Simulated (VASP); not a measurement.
# GaCo (P4/mmm) in VASP: single point with PBEsol

Aim: the single point of GaCo with PBEsol.

All numbers are computed with VASP 6.6.1; they aren't measurements. Logs are shortened: lines on timing, memory, paths and dates and some standing lists are left out, and cuts for length are marked.

## 1. The cell of the first run

The structure is tetragonal, space group P4/mmm (No. 123). Conventional cell: a = 3.027 Å, b = 3.027 Å, c = 2.739 Å, α = 90.00°, β = 90.00°, γ = 90.00°. Ga (site symmetry 4/mmm) has 8 Co at 2.54 Å and 6 Ga at 2.74 to 3.03 Å within 3.4 Å. Within 3.4 Å of Co (site symmetry 4/mmm) lie 8 Ga at 2.54 Å and 6 Co at 2.74 to 3.03 Å.

## 2. Single point, PBEsol (strain +0.050 along x and y, -0.050 along z)

INCAR

```
SYSTEM = GaCo
PREC     = Accurate       ! precision mode
ENCUT    = 520            ! plane-wave cutoff, eV
EDIFF    = 1E-7           ! SCF threshold, eV
ISMEAR   = 0              ! smearing method
SIGMA    = 0.15           ! smearing width, eV
LREAL    = .FALSE.        ! projectors in reciprocal space
LASPH    = .TRUE.         ! aspherical terms in the spheres
NELM     = 60             ! most SCF steps
ALGO     = Fast           ! electronic algorithm
ISIF     = 2              ! what is computed and relaxed
LWAVE    = .FALSE.        ! write WAVECAR
LCHARG   = .FALSE.        ! write CHGCAR
GGA      = PS             ! functional
NBANDS   = 18             ! bands
```

KPOINTS

```
regular mesh
0
G
  16 16 16
  0 0 0
```

POSCAR

```
GaCo
1.0
    3.0272550000      0.0000000000      0.0000000000
    0.0000000000      3.0272550000      0.0000000000
    0.0000000000      0.0000000000      2.7389450000
Ga Co
1 1
Direct
    0.5000000000      0.5000000000      0.5000000000
    0.0000000000      0.0000000000      0.0000000000
```

Potentials or basis: VASP PAW PBE potentials, release 64 (Ga_d, Co).

Run with:

```console
$ cat potpaw_PBE.64/Ga_d/POTCAR potpaw_PBE.64/Co/POTCAR > POTCAR
$ mpirun -np 1 vasp_std > vasp.out
```

OUTCAR:

```text
SYSTEM = GaCo
   PREC = Accurate
   ENCUT = 520
   EDIFF = 1E-7
   ISMEAR = 0
   LREAL = .FALSE.
   LASPH = .TRUE.
   NELM = 60
   ISIF = 2
   GGA = PS

 ion  position               nearest neighbor table
   1  0.500  0.500  0.500-   2 2.54   2 2.54   2 2.54   2 2.54   2 2.54   2 2.54   2 2.54   2 2.54

   2  0.000  0.000  0.000-   1 2.54   1 2.54   1 2.54   1 2.54   1 2.54   1 2.54   1 2.54   1 2.54

  LATTYP: Found a simple tetragonal cell.
 ALAT       =     3.0272550000
 C/A-ratio  =     0.9047619048

  Lattice vectors:

 A1 = (   3.0272550000,   0.0000000000,   0.0000000000)
 A2 = (   0.0000000000,   3.0272550000,   0.0000000000)
 A3 = (   0.0000000000,   0.0000000000,   2.7389450000)

Analysis of symmetry for initial positions (statically):
=====================================================================
 Subroutine PRICEL returns:
 Original cell was already a primitive cell.

 Routine SETGRP: Setting up the symmetry group for a
 simple tetragonal supercell.

 Subroutine GETGRP returns: Found 16 space group operations
 (whereof 16 operations were pure point group operations)
 out of a pool of 16 trial point group operations.

The static configuration has the point symmetry D_4h.

Analysis of symmetry for dynamics (positions and initial velocities):
=====================================================================
 Subroutine PRICEL returns:
 Original cell was already a primitive cell.

 Routine SETGRP: Setting up the symmetry group for a
 simple tetragonal supercell.

 Subroutine GETGRP returns: Found 16 space group operations
 (whereof 16 operations were pure point group operations)
 out of a pool of 16 trial point group operations.

The dynamic configuration has the point symmetry D_4h.

 Subroutine INISYM returns: Found 16 space group operations
 (whereof 16 operations are pure point group operations),
 and found     1 'primitive' translations

----------------------------------------------------------------------------------------

                                     Primitive cell

  volume of cell :      25.1004

  direct lattice vectors                    reciprocal lattice vectors
     3.027255000  0.000000000  0.000000000     0.330332265  0.000000000  0.000000000
     0.000000000  3.027255000  0.000000000     0.000000000  0.330332265  0.000000000
     0.000000000  0.000000000  2.738945000     0.000000000  0.000000000  0.365104082

  length of vectors
     3.027255000  3.027255000  2.738945000     0.330332265  0.330332265  0.365104082

[... 76 lines left out ...]
   LSORBIT =      F    spin-orbit coupling
   LASPH  =      T    aspherical Exc in radial PAW
   ENCUT  =  520.0 eV  38.22 Ry    6.18 a.u.   5.63  5.63  5.09*2*pi/ulx,y,z
   NELM   =     60;   NELMIN=  2; NELMDL= -5     # of ELM steps
   EDIFF  = 0.1E-06   stopping-criterion for ELM
   LREAL  =      F    real-space projection
   EDIFFG = 0.1E-05   stopping-criterion for IOM
   NSW    =      0    number of steps for IOM
   IBRION =     -1    ionic relax: 0-MD 1-quasi-New 2-CG
   NFREE  =      0    steps in history (QN), initial steepest desc. (CG)
   ISIF   =      2    stress and relaxation
   ISYM   =      2    0-nonsym 1-usesym 2-fastsym
   POTIM  = 0.5000    time-step for ionic-motion
   TEBEG  =    0.0;   TEEND  =   0.0 temperature during run
   PSTRESS=    0.0 pullay stress
   NELECT =      22.0000    total number of electrons
   NUPDOWN=      -1.0000    fix difference up-down
   EMIN   =  10.00;   EMAX   =-10.00  energy-range for DOS
   EFERMI =   0.00;   METHOD = LEGACY
   ISMEAR =     0;   SIGMA  =   0.15  broadening in eV -4-tet -1-fermi 0-gaus
   EFERMI_NEDOS =   21; number of points for ismear=-14 and -15
   IALGO  =     68    algorithm
   IMIX   =      4    mixing-type and parameters
     AMIX     =   0.40;   BMIX     =  1.00
     AMIX_MAG =   1.60;   BMIX_MAG =  1.00
  volume/ion in A,a.u.               =      12.55        84.69
  Fermi-wavevector in a.u.,A,eV,Ry     =   1.566710  2.960653 33.396592  2.454580
  Thomas-Fermi vector in A             =   2.668998
   LORBIT       =      0    0 simple, 1 ext, 2 COOP (PROOUT), +10 PAW based schemes
   GGA     = PS    functional components
   LHFCALC =     F    Hartree Fock is set to
   AEXX    =    0.0000 exact exchange contribution
   IVDW    =     0    specifies the selected vdW correction
   LEPSILON=     F    determine dielectric tensor
   LRPA    =     F    only Hartree local field effects (RPA)
 non-spin polarized calculation
 RMM-DIIS sequential band-by-band and
 Gauss-broadening in eV      SIGMA  =   0.15
  energy-cutoff  :      520.00
  volume of cell :       25.10
 maximum number of plane-waves:       696
 NGX is ok and might be reduce to    24
   NGX = 11   NGY = 11   NGZ = 11

 number of electron      22.0000020 magnetization

 Free energy of the ion-electron system (eV)
  ---------------------------------------------------
  ext. energy  EPLUGINS =         0.00000000
  ---------------------------------------------------
  free energy    TOTEN  =       -11.62411967 eV

  energy without entropy =      -11.60483877  energy(sigma->0) =      -11.61447922

 E-fermi :   8.8207     XC(G=0): -13.0484

 val. band max:        8.8187554488   @ k =   0.5000   0.0625   0.3125
 cond. band min:       8.8228585018   @ k =   0.5000   0.1875   0.1250
 fundamental gap:      0.0041030531
 Fermi energy:         8.8206537951

 k-point     1 :       0.0000    0.0000    0.0000
  band No.  band energies     occupation
      1      -6.1757      2.00000
      2      -6.0504      2.00000
      3      -5.8200      2.00000
      4      -5.7736      2.00000
      5      -5.7736      2.00000
      6      -2.7561      2.00000
[... 481 lines left out ...]
      5      -5.7717      2.00000
      6       0.9276      2.00000
[... 10 lines left out ...]
     17      23.7827      0.00000
     18      23.9564      0.00000

 [... further k-points ...]
[... 5 lines left out ...]
  --------------------------------------------------------------------------------------
  -------------------------------------------------------------------------------------
  Total       -2.7270099     -2.7270099     -1.0509809      0.0000000     -0.0000000      0.0000000
  in kB     -174.0668113   -174.0668113    -67.0847899      0.0000000     -0.0000000      0.0000000
  external PRESSURE =    -138.4061375 kB  Pullay stress =       0.0000000 kB

 VOLUME and BASIS-vectors are now :
 -----------------------------------------------------------------------------
  energy-cutoff  :      520.00
  volume of cell :       25.10
      direct lattice vectors                 reciprocal lattice vectors
     3.027255000  0.000000000  0.000000000     0.330332265  0.000000000  0.000000000
     0.000000000  3.027255000  0.000000000     0.000000000  0.330332265  0.000000000
     0.000000000  0.000000000  2.738945000     0.000000000  0.000000000  0.365104082

 POSITION                                       TOTAL-FORCE (eV/Angst)
 -----------------------------------------------------------------------------------
      1.51363      1.51363      1.36947         0.000000      0.000000      0.000000
      0.00000      0.00000      0.00000         0.000000      0.000000      0.000000
 -----------------------------------------------------------------------------------
    total drift:                                0.000000     -0.000000     -0.000000

  FREE ENERGIE OF THE ION-ELECTRON SYSTEM (eV)
  ---------------------------------------------------
  free  energy   TOTEN  =       -11.6241196678 eV

  energy  without entropy=      -11.6048387682  energy(sigma->0) =      -11.61447922
```

OSZICAR:

```text
N       E                     dE             d eps       ncg     rms          rms(c)
DAV:   1     0.103560796488E+03    0.10356E+03   -0.10502E+04 15882   0.216E+03
DAV:   2    -0.620538417594E+01   -0.10977E+03   -0.10545E+03 14842   0.323E+02
DAV:   3    -0.127616203185E+02   -0.65562E+01   -0.64732E+01 16056   0.788E+01
DAV:   4    -0.128710628358E+02   -0.10944E+00   -0.10935E+00 17744   0.986E+00
DAV:   5    -0.128751985064E+02   -0.41357E-02   -0.41352E-02 18100   0.173E+00    0.103E+01
RMM:   6    -0.146414052849E+02   -0.17662E+01   -0.11634E+01 18266   0.332E+01    0.148E+01
RMM:   7    -0.116591958425E+02    0.29822E+01   -0.34102E+00 18332   0.185E+01    0.177E+00
RMM:   8    -0.116274591480E+02    0.31737E-01   -0.12066E-01 19812   0.346E+00    0.436E-01
RMM:   9    -0.116243966523E+02    0.30625E-02   -0.41244E-02 21566   0.152E+00    0.281E-01
RMM:  10    -0.116239802398E+02    0.41641E-03   -0.51588E-03 20493   0.666E-01    0.109E-01
RMM:  11    -0.116240858561E+02   -0.10562E-03   -0.13267E-03 23980   0.244E-01    0.648E-02
RMM:  12    -0.116241105835E+02   -0.24727E-04   -0.26309E-04 25173   0.112E-01    0.114E-02
RMM:  13    -0.116241150536E+02   -0.44701E-05   -0.78626E-05 25177   0.568E-02    0.615E-03
RMM:  14    -0.116241180555E+02   -0.30019E-05   -0.31689E-05 25589   0.313E-02    0.487E-03
RMM:  15    -0.116241190644E+02   -0.10089E-05   -0.88330E-06 23021   0.179E-02    0.398E-03
RMM:  16    -0.116241194350E+02   -0.37057E-06   -0.48246E-06 21436   0.124E-02    0.120E-03
RMM:  17    -0.116241196160E+02   -0.18099E-06   -0.15875E-06 18609   0.731E-03    0.635E-04
RMM:  18    -0.116241196678E+02   -0.51800E-07   -0.81468E-07 16555   0.523E-03
   1 F= -.11624120E+02 E0= -.11614479E+02  d E =-.192809E-01
```

stdout:

```text
POSCAR found type information on POSCAR GaCo
 POSCAR found :  2 types and       2 ions
 scaLAPACK will be used
 -----------------------------------------------------------------------------
|                                                                             |
|                                                                             |
|     You enforced a specific xc type in the INCAR file but a different       |
|     I HOPE YOU KNOW WHAT YOU ARE DOING!                                     |
|                                                                             |
 -----------------------------------------------------------------------------

 LDA part: xc-table for (Slater+PW92), standard interpolation
 POSCAR, INCAR and KPOINTS ok, starting setup
 FFT: planning ... GRIDC
 FFT: planning ... GRID_SOFT
 FFT: planning ... GRID
 WAVECAR not read
 entering main loop
 num prob  num prob RMM:  17    -0.116241196160E+02   -0.18099E-06   -0.15875E-06 18609   0.731E-03    0.635E-04
 num prob RMM:  18    -0.116241196678E+02   -0.51800E-07   -0.81468E-07 16555   0.523E-03
```

Run time: 64 s. Hardware: 1 thread of Intel Xeon 6975P-C (Granite Rapids), shared host; peak memory 0.29 GiB.

Results:

```yaml
Free_energy: -11.6241 eV
Pressure: -13.8 GPa
Band_gap_on_the_k_mesh: zero (bands 11 and 12 overlap by 1.63 eV)
```

Stress tensor (GPa, compression positive):
```
-17.41   0.00   0.00
  0.00 -17.41   0.00
  0.00   0.00  -6.71
```

Caveat: the cell differs from its parent crystal (strain +0.050 along x and y, -0.050 along z); the stress differs along the axes, from -17 to -7 GPa; the PAW data sets were made with another functional, which shifts forces and pressure a little; the run has no spin polarisation.
